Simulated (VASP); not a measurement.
Set up this calculation in VASP 6.6.1, as the native input.

* Task: single point
* Functional: PBE
* Potentials or basis: VASP PAW PBE potentials, release 64 (In_d, As)
* Cutoff: 500 eV
* k mesh: 12 × 12 × 12
* Occupations: gaussian, width 0.1 eV
* Spin: no spin polarisation
* Dipole correction: no
* Further INCAR settings: ALGO = Normal; EDIFF = 1e-06; NBANDS = 16

The structure of InAs lies in POSCAR:

```
InAs
1.0
    0.0000000000      3.0932871637      3.0932871637
    3.0932871637      0.0000000000      3.0932871637
    3.0932871637      3.0932871637      0.0000000000
In As
1 1
Direct
    0.0000000000      0.0000000000      0.0000000000
    0.2500000000      0.2500000000      0.2500000000
```

These files were run (other wordings do the same):

INCAR

```
SYSTEM = InAs
PREC = Accurate
ENCUT = 500
EDIFF = 1E-6
ISMEAR = 0
SIGMA = 0.1
LREAL = .FALSE.
LASPH = .TRUE.
NELM = 120
ALGO = Normal
ISIF = 2
LWAVE = .FALSE.
LCHARG = .TRUE.
GGA = PE
LELF = .TRUE.
LVHAR = .TRUE.
NBANDS = 16
GGA_COMPAT = .FALSE.
```

KPOINTS

```
Automatic mesh
0
G
  12 12 12
  0 0 0
```

Potentials or basis: VASP PAW PBE potentials, release 64 (In_d, As).

Launch:

```console
$ cat potpaw_PBE.64/In_d/POTCAR potpaw_PBE.64/As/POTCAR > POTCAR
$ mpirun -np 1 vasp_std > vasp.out
```

It gave:

```
Pressure               : 0.0 GPa
Band gap on the k mesh : zero (filled and empty bands touch)
```

Caveat: semilocal functionals underestimate gaps, and a narrow one can read as zero; spin-orbit coupling is left out, which moves the levels of the heavy elements.

Run time: 26 s on 1 thread of Intel Xeon 8481C (shared host), peak memory 0.22 GiB.
